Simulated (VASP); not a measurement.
# Ta5N in VASP: a series of runs

Runs on Ta5N. Level: PBE. Tasks: single point.

Program: VASP 6.6.1. These are calculated values, not measurements. Logs are shortened: lines on timing, memory, paths and dates and some standing lists are left out, and cuts for length are marked.

### Step 1. The cell of the first run

The typed cell holds 6 atoms: a = 5.173 Å, b = 5.173 Å, c = 5.104 Å, α = 90.00°, β = 90.00°, γ = 120.00°.

The cell was generated, and may not be a known phase.

### Step 2. Single point, PBE

INCAR

```
PREC = Accurate
ENCUT = 600
EDIFF = 1E-6
ISMEAR = 0
SIGMA = 0.2
LREAL = F
LASPH = T
NELM = 120
ALGO = Normal
ISIF = 2
LWAVE = F
LCHARG = F
GGA = PE
NBANDS = 39
GGA_COMPAT = F
```

KPOINTS

```
Automatic mesh
0
Gamma
  5 5 3
```

POSCAR

```
Ta5N
1.0
    5.1729892263     -0.0000000036      0.0000000000
   -2.5864946101      4.4799400853      0.0000000000
    0.0000000000      0.0000000000      5.1036008001
Ta N
5 1
Direct
    0.5000000000      0.0000000000      0.2100523447
    0.0000000000      0.5000000000      0.2100523447
    0.5000000000      0.5000000000      0.2100523447
    0.3333333333      0.6666666667      0.7100477207
    0.6666666667      0.3333333333      0.7100477207
    0.0000000000      0.0000000000      0.2100810545
```

Potentials or basis: VASP PAW PBE potentials, release 64 (Ta_pv, N).

On the command line:

```
$ cat potpaw_PBE.64/Ta_pv/POTCAR potpaw_PBE.64/N/POTCAR > POTCAR
$ mpirun -np 1 vasp_std > vasp.out
```

OUTCAR:

```text
PREC = Accurate
   ENCUT = 600
   EDIFF = 1E-6
   ISMEAR = 0
   LREAL = F
   LASPH = T
   NELM = 120
   ISIF = 2
   GGA = PE

 ion  position               nearest neighbor table
   1  0.500  0.000  0.210-   2 2.59   2 2.59   3 2.59   3 2.59   6 2.59   6 2.59   4 2.96   5 2.96
                             5 2.96   4 2.96
   2  0.000  0.500  0.210-   1 2.59   1 2.59   3 2.59   3 2.59   6 2.59   6 2.59   4 2.96   5 2.96
                             5 2.96   4 2.96
   3  0.500  0.500  0.210-   2 2.59   2 2.59   1 2.59   1 2.59   6 2.59   6 2.59   4 2.96   5 2.96
                             5 2.96   4 2.96
   4  0.333  0.667  0.710-   2 2.96   1 2.96   3 2.96   2 2.96   1 2.96   3 2.96   5 2.99   5 2.99
                             5 2.99
   5  0.667  0.333  0.710-   2 2.96   1 2.96   3 2.96   2 2.96   1 2.96   3 2.96   4 2.99   4 2.99
                             4 2.99
   6  0.000  0.000  0.210-   3 2.59   3 2.59   1 2.59   1 2.59   2 2.59   2 2.59

  LATTYP: Found a hexagonal cell.
 ALAT       =     5.1729892263
 C/A-ratio  =     0.9865863965

  Lattice vectors:

 A1 = (   5.1729892263,  -0.0000000036,   0.0000000000)
 A2 = (  -2.5864946101,   4.4799400853,   0.0000000000)
 A3 = (   0.0000000000,   0.0000000000,   5.1036008001)

Analysis of symmetry for initial positions (statically):
=====================================================================
 Subroutine PRICEL returns:
 Original cell was already a primitive cell.

 Routine SETGRP: Setting up the symmetry group for a
 hexagonal supercell.

 Subroutine GETGRP returns: Found 12 space group operations
 (whereof 12 operations were pure point group operations)
 out of a pool of 24 trial point group operations.

The static configuration has the point symmetry C_6v.

Analysis of symmetry for dynamics (positions and initial velocities):
=====================================================================
 Subroutine PRICEL returns:
 Original cell was already a primitive cell.

 Routine SETGRP: Setting up the symmetry group for a
 hexagonal supercell.

 Subroutine GETGRP returns: Found 12 space group operations
 (whereof 12 operations were pure point group operations)
 out of a pool of 24 trial point group operations.

The dynamic configuration has the point symmetry C_6v.

 Subroutine INISYM returns: Found 12 space group operations
 (whereof 12 operations are pure point group operations),
 and found     1 'primitive' translations

----------------------------------------------------------------------------------------

                                     Primitive cell

  volume of cell :     118.2743

  direct lattice vectors                    reciprocal lattice vectors
     5.172989226 -0.000000004  0.000000000     0.193311827  0.111608635  0.000000000
    -2.586494610  4.479940085  0.000000000     0.000000000  0.223217271  0.000000000
     0.000000000  0.000000000  5.103600800     0.000000000  0.000000000  0.195940090

  length of vectors
     5.172989226  5.172989226  5.103600800     0.223217271  0.223217271  0.195940090

  position of ions in fractional coordinates (direct lattice)
     0.500000000  0.000000000  0.210052345
     0.000000000  0.500000000  0.210052345
     0.500000000  0.500000000  0.210052345
     0.333333333  0.666666667  0.710047721
     0.666666667  0.333333333  0.710047721
     0.000000000  0.000000000  0.210081055

  ion indices of the primitive-cell ions
   primitive index   ion index
                 1           1
                 2           2
                 3           3
                 4           4
                 5           5
                 6           6

----------------------------------------------------------------------------------------

 KPOINTS: Automatic mesh

Automatic generation of k-mesh.
 Grid dimensions read from file:
 generate k-points for:    5    5    3

 Generating k-lattice:

  Cartesian coordinates                     Fractional coordinates (reciprocal lattice)
     0.038662365  0.022321727  0.000000000     0.200000000  0.000000000  0.000000000
     0.000000000  0.044643454  0.000000000    -0.000000000  0.200000000  0.000000000
     0.000000000  0.000000000  0.065313363     0.000000000  0.000000000  0.333333333

  Length of vectors
     0.044643454  0.044643454  0.065313363

  Shift w.r.t. Gamma in fractional coordinates (k-lattice)
     0.000000000  0.000000000  0.000000000

 Subroutine IBZKPT returns following result:
 ===========================================

 Found     10 irreducible k-points:

 Following reciprocal coordinates:
            Coordinates               Weight
  0.000000  0.000000  0.000000      1.000000
  0.200000 -0.000000  0.000000      6.000000
  0.400000  0.000000  0.000000      6.000000
  0.200000  0.200000  0.000000      6.000000
  0.400000  0.200000  0.000000      6.000000
  0.000000  0.000000  0.333333      2.000000
  0.200000 -0.000000  0.333333     12.000000
  0.400000  0.000000  0.333333     12.000000
  0.200000  0.200000  0.333333     12.000000
  0.400000  0.200000  0.333333     12.000000
   k-points           NKPTS =     10   k-points in BZ     NKDIM =     10   number of bands    NBANDS=     39
   number of dos      NEDOS =    301   number of ions     NIONS =      6
   total plane-waves  NPLWV =  74088
   dimension x,y,z NGX =    42 NGY =   42 NGZ =   42
   dimension x,y,z NGXF=    84 NGYF=   84 NGZF=   84
   ions per type =               5   1
   NGX,Y,Z   is equivalent  to a cutoff of  13.50, 13.50, 13.68 a.u.
   NGXF,Y,Z  is equivalent  to a cutoff of  27.00, 27.00, 27.36 a.u.
 SYSTEM =  unknown system
   PREC   = accura    normal or accurate (medium, high low for compatibility)
   ISTART =      0    job   : 0-new  1-cont  2-samecut
   ICHARG =      2    charge: 1-file 2-atom 10-const
   ISPIN  =      1    spin polarized calculation?
   LNONCOLLINEAR =      F non collinear calculations
   LSORBIT =      F    spin-orbit coupling
   LASPH  =      T    aspherical Exc in radial PAW
   ENCUT  =  600.0 eV  44.10 Ry    6.64 a.u.  10.33 10.33 10.19*2*pi/ulx,y,z
   NELM   =    120;   NELMIN=  2; NELMDL= -5     # of ELM steps
   EDIFF  = 0.1E-05   stopping-criterion for ELM
   LREAL  =      F    real-space projection
   EDIFFG = 0.1E-04   stopping-criterion for IOM
   NSW    =      0    number of steps for IOM
   IBRION =     -1    ionic relax: 0-MD 1-quasi-New 2-CG
   NFREE  =      0    steps in history (QN), initial steepest desc. (CG)
   ISIF   =      2    stress and relaxation
   ISYM   =      2    0-nonsym 1-usesym 2-fastsym
   POTIM  = 0.5000    time-step for ionic-motion
   TEBEG  =    0.0;   TEEND  =   0.0 temperature during run
   PSTRESS=    0.0 pullay stress
   NELECT =      60.0000    total number of electrons
   NUPDOWN=      -1.0000    fix difference up-down
   EMIN   =  10.00;   EMAX   =-10.00  energy-range for DOS
   EFERMI =   0.00;   METHOD = LEGACY
   ISMEAR =     0;   SIGMA  =   0.20  broadening in eV -4-tet -1-fermi 0-gaus
   EFERMI_NEDOS =   21; number of points for ismear=-14 and -15
   IALGO  =     38    algorithm
   IMIX   =      4    mixing-type and parameters
     AMIX     =   0.40;   BMIX     =  1.00
     AMIX_MAG =   1.60;   BMIX_MAG =  1.00
  volume/ion in A,a.u.               =      19.71       133.03
  Fermi-wavevector in a.u.,A,eV,Ry     =   1.305655  2.467330 23.194326  1.704735
  Thomas-Fermi vector in A             =   2.436509
   LORBIT       =      0    0 simple, 1 ext, 2 COOP (PROOUT), +10 PAW based schemes
   GGA     = PE    functional components
   LHFCALC =     F    Hartree Fock is set to
   AEXX    =    0.0000 exact exchange contribution
   IVDW    =     0    specifies the selected vdW correction
   LEPSILON=     F    determine dielectric tensor
   LRPA    =     F    only Hartree local field effects (RPA)
 non-spin polarized calculation
 Gauss-broadening in eV      SIGMA  =   0.20
  energy-cutoff  :      600.00
  volume of cell :      118.27
 maximum number of plane-waves:      3976
 NGX is ok and might be reduce to    42

 number of electron      60.0000002 magnetization

 Free energy of the ion-electron system (eV)
  ---------------------------------------------------
  ext. energy  EPLUGINS =         0.00000000
  ---------------------------------------------------
  free energy    TOTEN  =       -60.58752300 eV

  energy without entropy =      -60.43115856  energy(sigma->0) =      -60.50934078

 E-fermi :   3.8756     XC(G=0): -11.2666

 val. band max:        3.8714488113   @ k =   0.0000   0.0000   0.0000
 cond. band min:       3.8838987788   @ k =   0.4000   0.0000   0.3333
 fundamental gap:      0.0124499676
 Fermi energy:         3.8756068126

 k-point     1 :       0.0000    0.0000    0.0000
  band No.  band energies     occupation
      1     -31.4389      2.00000
      2     -30.6869      2.00000
      3     -30.6869      2.00000
      4     -30.6339      2.00000
      5     -30.2870      2.00000
      6     -30.2870      2.00000
[... 31 lines left out ...]
     38       7.4403      0.00000
     39       7.4607      0.00000

 k-point     2 :       0.2000   -0.0000    0.0000
  band No.  band energies     occupation
      1     -31.2825      2.00000
      2     -30.6570      2.00000
      3     -30.5972      2.00000
      4     -30.5727      2.00000
      5     -30.2949      2.00000
      6     -30.2608      2.00000
[... 31 lines left out ...]
     38       7.2250      0.00000
     39       7.3911      0.00000

 k-point     3 :       0.4000    0.0000    0.0000
  band No.  band energies     occupation
      1     -31.0124      2.00000
      2     -30.5086      2.00000
      3     -30.4326      2.00000
      4     -30.3302      2.00000
      5     -30.2812      2.00000
      6     -30.2482      2.00000
[... 244 lines left out ...]
 k-point     9 :       0.2000    0.2000    0.3333
  band No.  band energies     occupation
      1     -31.0853      2.00000
      2     -30.6216      2.00000
      3     -30.3758      2.00000
      4     -30.3374      2.00000
      5     -30.3240      2.00000
      6     -30.2892      2.00000
[... 31 lines left out ...]
     38       7.2628      0.00000
     39       7.4924      0.00000

 k-point    10 :       0.4000    0.2000    0.3333
  band No.  band energies     occupation
      1     -30.8658      2.00000
      2     -30.4688      2.00000
      3     -30.4073      2.00000
      4     -30.3652      2.00000
      5     -30.2476      2.00000
      6     -30.1964      2.00000
[... 31 lines left out ...]
     38       7.2680      0.00000
     39       7.3709      0.00000

------------------------ aborting loop because EDIFF is reached ----------------------------------------

  FORCE on cell =-STRESS in cart. coord.  units (eV):
  Direction    XX          YY          ZZ          XY          YZ          ZX
  --------------------------------------------------------------------------------------
  -------------------------------------------------------------------------------------
  Total        0.3064057      0.3064057      0.0399022     -0.0000000     -0.0000000      0.0000000
  in kB        4.1506584      4.1506584      0.5405267     -0.0000000     -0.0000000      0.0000000
  external PRESSURE =       2.9472812 kB  Pullay stress =       0.0000000 kB

 VOLUME and BASIS-vectors are now :
 -----------------------------------------------------------------------------
  energy-cutoff  :      600.00
  volume of cell :      118.27
      direct lattice vectors                 reciprocal lattice vectors
     5.172989226 -0.000000004  0.000000000     0.193311827  0.111608635  0.000000000
    -2.586494610  4.479940085  0.000000000     0.000000000  0.223217271  0.000000000
     0.000000000  0.000000000  5.103600800     0.000000000  0.000000000  0.195940090

 POSITION                                       TOTAL-FORCE (eV/Angst)
 -----------------------------------------------------------------------------------
      2.58649     -0.00000      1.07202        -0.000000     -0.000000      0.000068
     -1.29325      2.23997      1.07202        -0.000000      0.000000      0.000068
      1.29325      2.23997      1.07202        -0.000000      0.000000      0.000068
      0.00000      2.98663      3.62380         0.000000     -0.000000      0.000391
      2.58649      1.49331      3.62380        -0.000000      0.000000      0.000391
      0.00000      0.00000      1.07217        -0.000000     -0.000000     -0.000985
 -----------------------------------------------------------------------------------
    total drift:                                0.000000      0.000000      0.000783

  FREE ENERGIE OF THE ION-ELECTRON SYSTEM (eV)
  ---------------------------------------------------
  free  energy   TOTEN  =       -60.5875230015 eV

  energy  without entropy=      -60.4311585565  energy(sigma->0) =      -60.50934078
```

It took 2.1 min on 1 thread of Intel Xeon (Emerald Rapids), shared host; peak memory 0.27 GiB.

Results:

* Free energy: -60.5875 eV
* Pressure: 0.3 GPa
* Band gap on the k mesh: zero (bands 30 and 31 overlap by 0.44 eV)

Stress tensor (GPa, compression positive):
```
0.42 0.00 0.00
0.00 0.42 0.00
0.00 0.00 0.05
```

Caveat: the k points lie up to 0.41 Å⁻¹ apart; spin-orbit coupling is left out, which moves the levels of the heavy elements.

(Continued in part 2 of 2.)
